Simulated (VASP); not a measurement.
Set up this calculation in VASP 6.6.1, as the native input.

```yaml
Task: single point
Functional: PBE
Potentials_or_basis: VASP PAW PBE potentials, release 64 (B, C)
Cutoff: 520 eV
k_mesh: 24 × 24 × 24
Occupations: gaussian, width 0.1 eV
Spin: no spin polarisation
Dipole_correction: no
Further_INCAR_settings: ALGO = Normal; EDIFF = 1e-06; NBANDS = 10
```

The structure of BC lies in POSCAR:

```
BC
1.0
    0.0000000000      1.8943748450      1.8943748450
    1.8943748450      0.0000000000      1.8943748450
    1.8943748450      1.8943748450      0.0000000000
B C
1 1
Direct
    0.0000000000      0.0000000000      0.0000000000
    0.2500000000      0.2500000000      0.2500000000
```

These files were run (other wordings do the same):

INCAR

```
SYSTEM = BC
  PREC = Accurate
  ENCUT = 520
  EDIFF = 1E-6
  ISMEAR = 0
  SIGMA = 0.1
  LREAL = .FALSE.
  LASPH = .TRUE.
  NELM = 100
  ALGO = Normal
  ISIF = 2
  LWAVE = .FALSE.
  LCHARG = .FALSE.
  GGA = PE
  NBANDS = 10
```

KPOINTS

```
regular mesh
0
G
  24 24 24
  0 0 0
```

Potentials or basis: VASP PAW PBE potentials, release 64 (B, C).

Launch:

```sh
$ cat potpaw_PBE.64/B/POTCAR potpaw_PBE.64/C/POTCAR > POTCAR
$ mpirun -np 1 vasp_std > vasp.out
```

It gave:

- Pressure: 0.1 GPa
- Band gap on the k mesh: zero (an odd number of electrons rules out a gap without spin polarisation)

Caveat: an odd number of electrons without spin polarisation forces a metal; a magnetic or distorted state may lie lower.

Run time: 17 s on 1 thread of Intel Xeon 8481C, with other jobs on the host, peak memory 0.16 GiB.
